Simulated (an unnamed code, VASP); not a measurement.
Two plane-wave programs on B3As5

```
B As
1.0
    -2.58715    2.68145    4.99240
     2.58715   -2.68145    4.99240
     2.58715    2.68145   -4.99240
B As
3 5
Cartesian
  2.5871 0.0000 0.0000
  0.0000 2.6815 0.7693
  2.5871 0.0000 4.2231
  0.0000 0.0000 0.0000
  0.0000 0.0000 2.7780
  0.0000 0.0000 7.2068
  0.0000 2.6815 2.7603
  2.5871 0.0000 2.2321
```

Alike in both runs: functional PBE; k mesh 4 × 4 × 4; occupations gaussian, width 0.2 eV; no spin polarisation.

The unnamed code relaxed the structure, and its values are those at the end. VASP's run is a single point on that final structure, the one shown.

```csv
,VASP,unnamed code
version,VASP 6.6.1,unnamed code
potentials or method,"VASP PAW PBE potentials, release 64 (B, As)","scalar-relativistic, plane waves, PAW"
plane-wave cutoff (eV),500,420
valence electrons in the cell,34,84
```

|  | VASP | unnamed code | unnamed code less VASP |
| --- | --- | --- | --- |
| gap on the k mesh at the Fermi level (eV) | none | none | - |
| pressure (GPa) | 0.3 | 0.1 | -0.22 |
| rms of the force components (eV/Å) | 0.025 | 0.006 | -0.0192 |

A gap of «none» marks a metal or a gap that the smearing closes. VASP's potentials hold 34 valence electrons a cell and the unnamed code's 84, so a difference there can come from the potentials and not from the codes.

The k mesh is coarse, so the values compare programs but aren't converged.

Time and hardware:

|  | unnamed code | VASP |
| --- | --- | --- |
| wall time | 51 s | not given |
| run on | 1 thread | 1 core |
| processor | Intel Xeon 6975P-C (Granite Rapids) | Intel Xeon 8259CL |
| launch command | `dft run input.yaml --threads 1 --pin off --max-ram 2560MiB --backend cpu --events-out ev --progress --plain --runs-dir out` | `mpirun -np 1 vasp_std > vasp.out` |

Each run was timed once on a host shared with other jobs, which can slow it. The unnamed code's time covers its whole relaxation, of 11 steps. The unnamed code was a development build.
